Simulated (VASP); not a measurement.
# Ti in VASP: single point with PBE

Aim: the single point of Ti with PBE.

All numbers are computed with VASP 6.6.1; they aren't measurements. Logs are shortened: lines on timing, memory, paths and dates and some standing lists are left out, and cuts for length are marked.

### 1 The cell of the first run

The cell holds a slab with vacuum, 12 atoms: a = 2.950 Å, b = 2.950 Å, c = 40.740 Å, α = 90.00°, β = 90.00°, γ = 120.00°.

### 2 Single point, PBE

INCAR

```
PREC = Accurate
ENCUT = 520
EDIFF = 1E-7
ISMEAR = 1
SIGMA = 0.05
LREAL = False
LASPH = True
NELM = 100
ALGO = Normal
ISIF = 2
LWAVE = False
LCHARG = False
LDIPOL = True
IDIPOL = 3
DIPOL = 0.5 0.5 0.500
GGA = PE
NBANDS = 84
KPAR = 4
```

KPOINTS

```
regular mesh
0
Gamma
  19 19 1
```

POSCAR

```
Ti
1.0
    2.9500000000      0.0000000000      0.0000000000
   -1.4750000000      2.5547749412      0.0000000000
    0.0000000000      0.0000000000     40.7400000000
Ti
12
Direct
    0.6666666667      0.3333333333      0.2415316642
    0.3333333333      0.6666666667      0.1840942563
    0.6666666667      0.3333333333      0.3564064801
    0.3333333333      0.6666666667      0.2989690722
    0.6666666667      0.3333333333      0.4712812960
    0.3333333333      0.6666666667      0.4138438881
    0.6666666667      0.3333333333      0.5861561119
    0.3333333333      0.6666666667      0.5287187040
    0.6666666667      0.3333333333      0.7010309278
    0.3333333333      0.6666666667      0.6435935199
    0.6666666667      0.3333333333      0.8159057437
    0.3333333333      0.6666666667      0.7584683358
```

Potentials or basis: VASP PAW PBE potentials, release 64 (Ti_sv).

The run is started by

```
cat potpaw_PBE.64/Ti_sv/POTCAR > POTCAR
mpirun -np 4 vasp_std > vasp.out
```

OUTCAR:

```text
PREC = Accurate
   ENCUT = 520
   EDIFF = 1E-7
   ISMEAR = 1
   LREAL = False
   LASPH = True
   NELM = 100
   ISIF = 2
   GGA = PE

 ion  position               nearest neighbor table
   1  0.667  0.333  0.242-   2 2.89   2 2.89   2 2.89   4 2.89   4 2.89   4 2.89
   2  0.333  0.667  0.184-   1 2.89   1 2.89   1 2.89
   3  0.667  0.333  0.356-   4 2.89   4 2.89   4 2.89   6 2.89   6 2.89   6 2.89
   4  0.333  0.667  0.299-   3 2.89   3 2.89   3 2.89   1 2.89   1 2.89   1 2.89
   5  0.667  0.333  0.471-   6 2.89   6 2.89   6 2.89   8 2.89   8 2.89   8 2.89
   6  0.333  0.667  0.414-   5 2.89   5 2.89   5 2.89   3 2.89   3 2.89   3 2.89
   7  0.667  0.333  0.586-   8 2.89   8 2.89   8 2.89  10 2.89  10 2.89  10 2.89
   8  0.333  0.667  0.529-   7 2.89   7 2.89   7 2.89   5 2.89   5 2.89   5 2.89
   9  0.667  0.333  0.701-  10 2.89  10 2.89  10 2.89  12 2.89  12 2.89  12 2.89
  10  0.333  0.667  0.644-   9 2.89   9 2.89   9 2.89   7 2.89   7 2.89   7 2.89
  11  0.667  0.333  0.816-  12 2.89  12 2.89  12 2.89
  12  0.333  0.667  0.758-  11 2.89  11 2.89  11 2.89   9 2.89   9 2.89   9 2.89

  LATTYP: Found a hexagonal cell.
 ALAT       =     2.9500000000
 C/A-ratio  =    13.8101694915

  Lattice vectors:

 A1 = (   2.9500000000,   0.0000000000,   0.0000000000)
 A2 = (  -1.4750000000,   2.5547749412,   0.0000000000)
 A3 = (   0.0000000000,   0.0000000000,  40.7400000000)

Analysis of symmetry for initial positions (statically):
=====================================================================
 Subroutine PRICEL returns:
 Original cell was already a primitive cell.

 Routine SETGRP: Setting up the symmetry group for a
 hexagonal supercell.

 Subroutine GETGRP returns: Found 12 space group operations
 (whereof 12 operations were pure point group operations)
 out of a pool of 24 trial point group operations.

The static configuration has the point symmetry D_3d.

Analysis of symmetry for dynamics (positions and initial velocities):
=====================================================================
 Subroutine PRICEL returns:
 Original cell was already a primitive cell.

 Routine SETGRP: Setting up the symmetry group for a
 hexagonal supercell.

 Subroutine GETGRP returns: Found 12 space group operations
 (whereof 12 operations were pure point group operations)
 out of a pool of 24 trial point group operations.

The dynamic configuration has the point symmetry D_3d.

 Subroutine INISYM returns: Found 12 space group operations
 (whereof 12 operations are pure point group operations),
 and found     1 'primitive' translations

----------------------------------------------------------------------------------------

                                     Primitive cell

  volume of cell :     307.0405

  direct lattice vectors                    reciprocal lattice vectors
     2.950000000  0.000000000  0.000000000     0.338983051  0.195711956  0.000000000
    -1.475000000  2.554774941  0.000000000     0.000000000  0.391423911  0.000000000
     0.000000000  0.000000000 40.740000000     0.000000000  0.000000000  0.024545901

  length of vectors
     2.950000000  2.950000000 40.740000000     0.391423911  0.391423911  0.024545901

  position of ions in fractional coordinates (direct lattice)
     0.666666667  0.333333333  0.241531664
     0.333333333  0.666666667  0.184094256
     0.666666667  0.333333333  0.356406480
     0.333333333  0.666666667  0.298969072
     0.666666667  0.333333333  0.471281296
     0.333333333  0.666666667  0.413843888
     0.666666667  0.333333333  0.586156112
     0.333333333  0.666666667  0.528718704
     0.666666667  0.333333333  0.701030928
     0.333333333  0.666666667  0.643593520
     0.666666667  0.333333333  0.815905744
     0.333333333  0.666666667  0.758468336

  ion indices of the primitive-cell ions
   primitive index   ion index
                 1           1
                 2           2
                 3           3
                 4           4
                 5           5
                 6           6
                 7           7
                 8           8
                 9           9
                10          10
                11          11
                12          12

----------------------------------------------------------------------------------------

 KPOINTS: regular mesh

Automatic generation of k-mesh.
 Grid dimensions read from file:
 generate k-points for:   19   19    1

 Generating k-lattice:

  Cartesian coordinates                     Fractional coordinates (reciprocal lattice)
     0.017841213  0.010300629  0.000000000     0.052631579  0.000000000  0.000000000
     0.000000000  0.020601258  0.000000000     0.000000000  0.052631579  0.000000000
     0.000000000  0.000000000  0.024545901     0.000000000  0.000000000  1.000000000

  Length of vectors
     0.020601258  0.020601258  0.024545901

  Shift w.r.t. Gamma in fractional coordinates (k-lattice)
     0.000000000  0.000000000  0.000000000

 Subroutine IBZKPT returns following result:
 ===========================================

 Found     40 irreducible k-points:

 Following reciprocal coordinates:
            Coordinates               Weight
  0.000000  0.000000  0.000000      1.000000
  0.052632  0.000000  0.000000      6.000000
  0.105263  0.000000  0.000000      6.000000
  0.157895 -0.000000  0.000000      6.000000
  0.210526 -0.000000  0.000000      6.000000
  0.263158 -0.000000  0.000000      6.000000
[... 16 lines left out ...]
  0.263158  0.105263  0.000000     12.000000
  0.315789  0.105263  0.000000     12.000000
 [... further k-points ...]
   k-points           NKPTS =     40   k-points in BZ     NKDIM =     40   number of bands    NBANDS=     84
   number of dos      NEDOS =    301   number of ions     NIONS =     12
   total plane-waves  NPLWV = 184320
   dimension x,y,z NGX =    24 NGY =   24 NGZ =  320
   dimension x,y,z NGXF=    48 NGYF=   48 NGZF=  640
   ions per type =              12
   NGX,Y,Z   is equivalent  to a cutoff of  13.53, 13.53, 13.06 a.u.
   NGXF,Y,Z  is equivalent  to a cutoff of  27.05, 27.05, 26.12 a.u.
 SYSTEM =  unknown system
   PREC   = accura    normal or accurate (medium, high low for compatibility)
   ISTART =      0    job   : 0-new  1-cont  2-samecut
   ICHARG =      2    charge: 1-file 2-atom 10-const
   ISPIN  =      1    spin polarized calculation?
   LNONCOLLINEAR =      F non collinear calculations
   LSORBIT =      F    spin-orbit coupling
   LASPH  =      T    aspherical Exc in radial PAW
   ENCUT  =  520.0 eV  38.22 Ry    6.18 a.u.   5.49  5.49 75.75*2*pi/ulx,y,z
   NELM   =    100;   NELMIN=  2; NELMDL= -5     # of ELM steps
   EDIFF  = 0.1E-06   stopping-criterion for ELM
   LREAL  =      F    real-space projection
   EDIFFG = 0.1E-05   stopping-criterion for IOM
   NSW    =      0    number of steps for IOM
   IBRION =     -1    ionic relax: 0-MD 1-quasi-New 2-CG
   NFREE  =      0    steps in history (QN), initial steepest desc. (CG)
   ISIF   =      2    stress and relaxation
   ISYM   =      2    0-nonsym 1-usesym 2-fastsym
   POTIM  = 0.5000    time-step for ionic-motion
   TEBEG  =    0.0;   TEEND  =   0.0 temperature during run
   PSTRESS=    0.0 pullay stress
   NELECT =     144.0000    total number of electrons
   NUPDOWN=      -1.0000    fix difference up-down
   EMIN   =  10.00;   EMAX   =-10.00  energy-range for DOS
   EFERMI =   0.00;   METHOD = LEGACY
   ISMEAR =     1;   SIGMA  =   0.05  broadening in eV -4-tet -1-fermi 0-gaus
   EFERMI_NEDOS =   21; number of points for ismear=-14 and -15
   IALGO  =     38    algorithm
   IMIX   =      4    mixing-type and parameters
     AMIX     =   0.40;   BMIX     =  1.00
     AMIX_MAG =   1.60;   BMIX_MAG =  1.00
  volume/ion in A,a.u.               =      25.59       172.67
  Fermi-wavevector in a.u.,A,eV,Ry     =   1.271932  2.403602 22.011642  1.617810
  Thomas-Fermi vector in A             =   2.404838
   LORBIT       =      0    0 simple, 1 ext, 2 COOP (PROOUT), +10 PAW based schemes
   GGA     = PE    functional components
   LHFCALC =     F    Hartree Fock is set to
   AEXX    =    0.0000 exact exchange contribution
   IVDW    =     0    specifies the selected vdW correction
   LEPSILON=     F    determine dielectric tensor
   LRPA    =     F    only Hartree local field effects (RPA)
 non-spin polarized calculation
 Methfessel and Paxton  Order N= 1 SIGMA  =   0.05
  energy-cutoff  :      520.00
  volume of cell :      307.04
 maximum number of plane-waves:      8415
 NGX is ok and might be reduce to    24

 dipolmoment           0.000000      0.000000      0.000000 electrons x Angstroem

 number of electron     143.9999990 magnetization

 dipolmoment           0.000000      0.000000     -0.000000 electrons x Angstroem

 Free energy of the ion-electron system (eV)
  ---------------------------------------------------
  ext. energy  EPLUGINS =         0.00000000
  ---------------------------------------------------
  free energy    TOTEN  =       -92.04859435 eV

  energy without entropy =      -92.04652703  energy(sigma->0) =      -92.04790524

 E-fermi :   4.3355     XC(G=0):  -8.3819

 val. band max:        4.3346400899   @ k =   0.3684   0.1579   0.0000
 cond. band min:       4.3356768438   @ k =   0.3158   0.2105   0.0000
 fundamental gap:      0.0010367539
 Fermi energy:         4.3354847045

 k-point     1 :       0.0000    0.0000    0.0000
  band No.  band energies     occupation
      1     -52.6515      2.00000
      2     -52.6515      2.00000
      3     -52.5583      2.00000
      4     -52.5477      2.00000
      5     -52.5284      2.00000
      6     -52.5053      2.00000
[... 76 lines left out ...]
     83       5.0711     -0.00000
     84       5.0992     -0.00000

 k-point     2 :       0.0526    0.0000    0.0000
  band No.  band energies     occupation
      1     -52.6496      2.00000
      2     -52.6496      2.00000
      3     -52.5557      2.00000
      4     -52.5453      2.00000
      5     -52.5261      2.00000
      6     -52.5033      2.00000
[... 1903 lines left out ...]
     83       5.1341     -0.00000
     84       5.1504     -0.00000

 k-point    24 :       0.3158    0.1053    0.0000
  band No.  band energies     occupation
      1     -52.5892      2.00000
      2     -52.5892      2.00000
      3     -52.4679      2.00000
      4     -52.4634      2.00000
      5     -52.4530      2.00000
      6     -52.4396      2.00000
[... 76 lines left out ...]
     83       5.1302     -0.00000
     84       5.1354     -0.00000

 [... further k-points ...]

------------------------ aborting loop because EDIFF is reached ----------------------------------------

 vacuum level on the upper side and lower side of the slab       (xc-potential included)        -0.011        -0.011

  FORCE on cell =-STRESS in cart. coord.  units (eV):
  Direction    XX          YY          ZZ          XY          YZ          ZX
  --------------------------------------------------------------------------------------
  -------------------------------------------------------------------------------------
  Total       -3.7496415     -3.7496415     -4.6368025      0.0000000      0.0000000     -0.0000000
  in kB      -19.5661168    -19.5661168    -24.1954382      0.0000000      0.0000000     -0.0000000
  external PRESSURE =     -21.1092239 kB  Pullay stress =       0.0000000 kB

 VOLUME and BASIS-vectors are now :
 -----------------------------------------------------------------------------
  energy-cutoff  :      520.00
  volume of cell :      307.04
      direct lattice vectors                 reciprocal lattice vectors
     2.950000000  0.000000000  0.000000000     0.338983051  0.195711956  0.000000000
    -1.475000000  2.554774941  0.000000000     0.000000000  0.391423911  0.000000000
     0.000000000  0.000000000 40.740000000     0.000000000  0.000000000  0.024545901

 POSITION                                       TOTAL-FORCE (eV/Angst)
 -----------------------------------------------------------------------------------
      1.47500      0.85159      9.84000        -0.000000      0.000000     -0.632104
     -0.00000      1.70318      7.50000        -0.000000     -0.000000      0.636172
      1.47500      0.85159     14.52000         0.000000     -0.000000      0.010910
     -0.00000      1.70318     12.18000        -0.000000     -0.000000      0.089119
      1.47500      0.85159     19.20000         0.000000      0.000000      0.005695
     -0.00000      1.70318     16.86000         0.000000      0.000000     -0.011612
      1.47500      0.85159     23.88000        -0.000000      0.000000      0.011612
     -0.00000      1.70318     21.54000         0.000000      0.000000     -0.005695
      1.47500      0.85159     28.56000         0.000000      0.000000     -0.089119
     -0.00000      1.70318     26.22000         0.000000      0.000000     -0.010910
      1.47500      0.85159     33.24000        -0.000000      0.000000     -0.636172
     -0.00000      1.70318     30.90000        -0.000000      0.000000      0.632104
 -----------------------------------------------------------------------------------
    total drift:                                0.000000     -0.000000      0.000000

  FREE ENERGIE OF THE ION-ELECTRON SYSTEM (eV)
  ---------------------------------------------------
  free  energy   TOTEN  =       -92.0485943510 eV

  energy  without entropy=      -92.0465270325  energy(sigma->0) =      -92.04790524

 vacuum level on the upper side and lower side of the slab         8.790         8.790
```

It took 69 min on 4 MPI ranks of Oxide Virtual Turin-like, shared host; peak memory 0.9 GiB.

What came out:

* Free energy: -92.0486 eV
* Largest force: 0.636 eV/Å
* Band gap on the k mesh: zero (bands 72 and 73 overlap by 1.08 eV)

Forces in eV/Å, atoms in the order of the input:
```
Ti   0.000  0.000 -0.632
Ti   0.000  0.000  0.636
Ti   0.000  0.000  0.011
Ti   0.000  0.000  0.089
Ti   0.000  0.000  0.006
Ti   0.000  0.000 -0.012
Ti   0.000  0.000  0.012
Ti   0.000  0.000 -0.006
Ti   0.000  0.000 -0.089
Ti   0.000  0.000 -0.011
Ti   0.000  0.000 -0.636
Ti   0.000  0.000  0.632
```
